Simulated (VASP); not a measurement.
Write the native input for VASP 6.6.1 that does the following.

| Item | Value |
| --- | --- |
| Task | single point |
| Functional | PBE |
| Potentials or basis | VASP PAW PBE potentials, release 64 (B, As) |
| Cutoff | 500 eV |
| k mesh | 6 × 6 × 6 |
| Occupations | gaussian, width 0.05 eV |
| Spin | no spin polarisation |
| Dipole correction | no |
| Further INCAR settings | ALGO = Normal; EDIFF = 1e-06; NBANDS = 26 |

The structure of BAs lies in POSCAR:

```
BAs
1.0
    4.8088223222      0.0000000000      0.0000000000
    0.0000000000     -4.8088223222      0.0000000000
    0.0000000000      0.0000000000     -4.8088223222
B As
4 4
Direct
    0.0000000000      0.0000000000      0.0000000000
    0.5000000000      0.5000000000      0.0000000000
    0.5000000000      0.0000000000      0.5000000000
    0.0000000000      0.5000000000      0.5000000000
    0.7500000000      0.7437614663      0.7500000000
    0.2500000000      0.2500000000      0.7500000000
    0.2500000000      0.7500000000      0.2500000000
    0.7500000000      0.2500000000      0.2500000000
```

This cell differs from its parent crystal: atom 5 (As) moved +0.030 Å along Cartesian [0 1 0].

One way to write it, as run:

INCAR

```
SYSTEM = BAs
PREC = Accurate ; ENCUT = 500
EDIFF = 1E-6 ; ISMEAR = 0
SIGMA = 0.05 ; LREAL = .False.
LASPH = .True. ; NELM = 120
ALGO = Normal ; ISIF = 2
LWAVE = .False. ; LCHARG = .False.
GGA = PE ; NBANDS = 26
GGA_COMPAT = .False.
```

KPOINTS

```
regular mesh
0
Gamma
  6 6 6
  0 0 0
```

Potentials or basis: VASP PAW PBE potentials, release 64 (B, As).

Run with:

```console
$ cat potpaw_PBE.64/B/POTCAR potpaw_PBE.64/As/POTCAR > POTCAR
$ mpirun -np 1 vasp_std > vasp.out
```

It gave:

The pressure is 0.7 GPa and the largest force is 0.578 eV/Å. The band gap on the k mesh is 1.15 eV.

Caveat: the cell differs from its parent crystal (atom 5 (As) moved +0.030 Å along Cartesian [0 1 0]).

It took 2.6 min on 1 thread of Intel Xeon 8259CL (shared host), peak memory 0.27 GiB.
